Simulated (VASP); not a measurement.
Set up this calculation in VASP 6.6.1, as the native input.

```
Task                   : single point
Functional             : PBE
Potentials or basis    : VASP PAW PBE potentials, release 64 (Ni)
Cutoff                 : 520 eV
k mesh                 : 12 × 12 × 12
Occupations            : fermi-dirac, width 0.1 eV
Spin                   : no spin polarisation
Dipole correction      : no
Further INCAR settings : ALGO = Normal; EDIFF = 1e-06; NBANDS = 17
```

The structure of Ni lies in POSCAR:

```
Ni
1.0
    0.0000000000      2.5484876138      2.5484876138
    2.5484876138      0.0000000000      2.5484876138
    2.5484876138      2.5484876138      0.0000000000
Ni
2
Direct
    0.1250000000      0.1250000000      0.1250000000
    0.8750000000      0.8750000000      0.8750000000
```

These files were run (other wordings do the same):

INCAR

```
PREC = Accurate
ENCUT = 520
EDIFF = 1E-6
ISMEAR = -1
SIGMA = 0.1
LREAL = F
LASPH = T
NELM = 80
ALGO = Normal
ISIF = 2
LWAVE = F
LCHARG = F
GGA = PE
NBANDS = 17
```

KPOINTS

```
regular mesh
0
Gamma
  12 12 12
```

Potentials or basis: VASP PAW PBE potentials, release 64 (Ni).

The run is started by

```console
$ cat potpaw_PBE.64/Ni/POTCAR > POTCAR
$ mpirun -np 1 vasp_std > vasp.out
```

Results of the run:

```yaml
Pressure: 0.0 GPa
Band_gap_on_the_k_mesh: zero (band 10 reaches 4.59 eV, above the bottom of band 11 at 4.30 eV)
```

Caveat: the run has no spin polarisation.

Wall time 30 s on 1 thread of Intel(R) Xeon(R) Platinum 8259CL CPU @ 2.50GHz (Skylake/Cascade Lake) (shared host), peak memory 0.17 GiB.
